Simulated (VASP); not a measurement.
## AlSi62 (a cell with a defect): single point with LDA

The system is AlSi62 (a cell with a defect).

```
Si Al
1.0
    10.86000    0.00000    0.00000
     0.00000   10.86000    0.00000
     0.00000    0.00000   10.86000
Si Al
62 1
Direct
  0.49915 0.00076 0.00076
  0.62452 0.12302 0.12562
  0.74773 0.24844 0.00162
  0.87759 0.36823 0.12291
  0.75063 0.99835 0.24985
  0.87487 0.12299 0.37598
  0.99916 0.99986 0.00134
  0.12376 0.12539 0.12547
  0.24666 0.25328 0.00228
  0.37456 0.37614 0.12543
  0.50008 0.50077 0.00126
  0.62761 0.62392 0.12441
  0.75353 0.74639 0.99847
  0.87602 0.87229 0.12442
  0.25166 0.00029 0.25074
  0.37445 0.12547 0.37646
  0.49963 0.24825 0.25073
  0.62545 0.37563 0.37500
  0.75349 0.49798 0.24697
  0.87604 0.62390 0.37282
  0.49979 0.00016 0.50069
  0.62399 0.12551 0.62603
  0.74971 0.24826 0.50079
  0.87502 0.37615 0.62587
  0.74972 0.00033 0.74881
  0.87503 0.12541 0.87671
  0.13180 0.62222 0.12276
  0.25158 0.75228 0.00151
  0.37690 0.87543 0.12569
  0.99891 0.24844 0.25282
  0.12551 0.37450 0.37526
  0.25156 0.50098 0.25279
  0.37691 0.62514 0.37592
  0.50161 0.74935 0.24989
  0.62544 0.87453 0.37507
  0.99976 0.00075 0.50135
  0.12414 0.12861 0.62913
  0.24886 0.25115 0.50205
  0.37149 0.37584 0.62904
  0.49919 0.50029 0.50128
  0.62453 0.62520 0.62354
  0.75064 0.74938 0.49890
  0.87485 0.87544 0.62363
  0.24887 0.00152 0.75161
  0.37137 0.12858 0.87638
  0.49848 0.25117 0.75171
  0.62530 0.37452 0.87502
  0.74769 0.50103 0.74890
  0.87769 0.62221 0.86870
  0.00197 0.74639 0.24689
  0.12436 0.87439 0.37493
  0.99918 0.50076 0.50035
  0.12380 0.62497 0.62587
  0.25168 0.75021 0.50081
  0.37448 0.87593 0.62595
  0.99815 0.25331 0.75380
  0.24687 0.50184 0.75360
  0.37459 0.62495 0.87663
  0.49970 0.75026 0.74877
  0.62552 0.87444 0.87611
  0.99899 0.75228 0.74899
  0.12554 0.87480 0.87500
  0.01689 0.48302 0.98359
```

| Quantity | Value |
| --- | --- |
| Program | VASP 6.6.1 |
| Task | single point |
| Functional | LDA |
| Potentials or basis | VASP PAW LDA potentials, release 64 (Si, Al) |
| Cutoff | 520 eV |
| k mesh | 1 × 1 × 1 |
| Occupations | gaussian, width 0.02 eV |
| Spin | collinear spin |

```json
{"Largest force": "0.047 eV/Å", "Net moment": "0.87 μB per cell", "Valence electrons inside the program's atomic spheres": "Si 1.70, 1.71, 1.69, 1.64 (each value once); Al 0.78"}
```

Forces on the atoms (eV/Å):
```
Si   0.001 -0.001 -0.009
Si  -0.002  0.002  0.009
Si  -0.001  0.003 -0.004
Si  -0.004 -0.006  0.009
Si   0.000  0.000  0.000
Si  -0.009  0.002  0.002
Si   0.003  0.003 -0.005
Si   0.001  0.007  0.001
Si  -0.004 -0.001  0.002
Si  -0.002  0.002  0.001
Si  -0.002 -0.001  0.002
Si   0.002 -0.003 -0.001
Si   0.004 -0.004 -0.003
Si   0.002  0.000 -0.002
Si  -0.004 -0.002  0.001
Si   0.000  0.001  0.004
Si   0.005  0.004  0.001
Si   0.001 -0.011 -0.004
Si  -0.002  0.002  0.000
Si   0.001  0.001  0.000
Si   0.001  0.003  0.000
Si  -0.003  0.001  0.000
Si   0.001  0.003 -0.001
Si   0.000  0.001  0.004
Si   0.001 -0.001  0.003
Si  -0.001  0.002 -0.001
Si   0.006  0.018  0.014
Si  -0.005 -0.006  0.004
Si   0.002  0.001  0.001
Si   0.002  0.002 -0.002
Si  -0.002 -0.003 -0.004
Si  -0.003  0.005 -0.006
Si  -0.001  0.004  0.005
Si   0.000 -0.001 -0.003
Si  -0.003  0.006  0.001
Si   0.010  0.000 -0.003
Si  -0.002 -0.001 -0.004
Si  -0.002 -0.001 -0.003
Si   0.000 -0.001  0.000
Si   0.001 -0.005  0.000
Si   0.000  0.000 -0.001
Si   0.004 -0.003 -0.004
Si  -0.005  0.002 -0.002
Si   0.001 -0.002  0.000
Si   0.005 -0.002 -0.003
Si   0.003 -0.003 -0.002
Si   0.002  0.000  0.001
Si   0.004  0.003  0.002
Si  -0.012  0.019 -0.004
Si   0.004 -0.005 -0.002
Si   0.001  0.004  0.003
Si   0.001  0.003  0.007
Si  -0.003 -0.005  0.006
Si  -0.002  0.001 -0.006
Si  -0.004  0.003  0.005
Si   0.003 -0.001  0.001
Si  -0.006  0.003  0.003
Si  -0.001  0.001  0.000
Si  -0.002  0.000  0.002
Si   0.000  0.002  0.000
Si  -0.004 -0.006  0.004
Si  -0.006 -0.007  0.002
Al   0.025 -0.032 -0.024
```

Levels at points of the mesh, in eV from the Fermi level:
Spin up:
```csv
k point,band 122,band 123,band 124,band 125,band 126,band 127,band 128,band 129
"(0.00, 0.00, 0.00)",-0.65,-0.16,-0.16,-0.02,0.70,0.70,0.82,0.82
```
Spin down:
| k point | band 122 | band 123 | band 124 | band 125 | band 126 | band 127 |
| --- | --- | --- | --- | --- | --- | --- |
| (0.00, 0.00, 0.00) | -0.64 | -0.15 | -0.15 | 0.02 | 0.71 | 0.71 |

Wall time 110 s on 1 × NVIDIA H100 80GB with 1 thread of Intel(R) Xeon(R) Platinum 8481C CPU @ 2.70GHz (Sapphire Rapids), with other jobs on the host, peak memory 1.9 GiB.

Caveat: the k points lie up to 0.58 Å⁻¹ apart; the cell carries a net charge on a neutralising background, which shifts energy and pressure; the cell is charged against a uniform background, so pressure and absolute levels hang on convention.
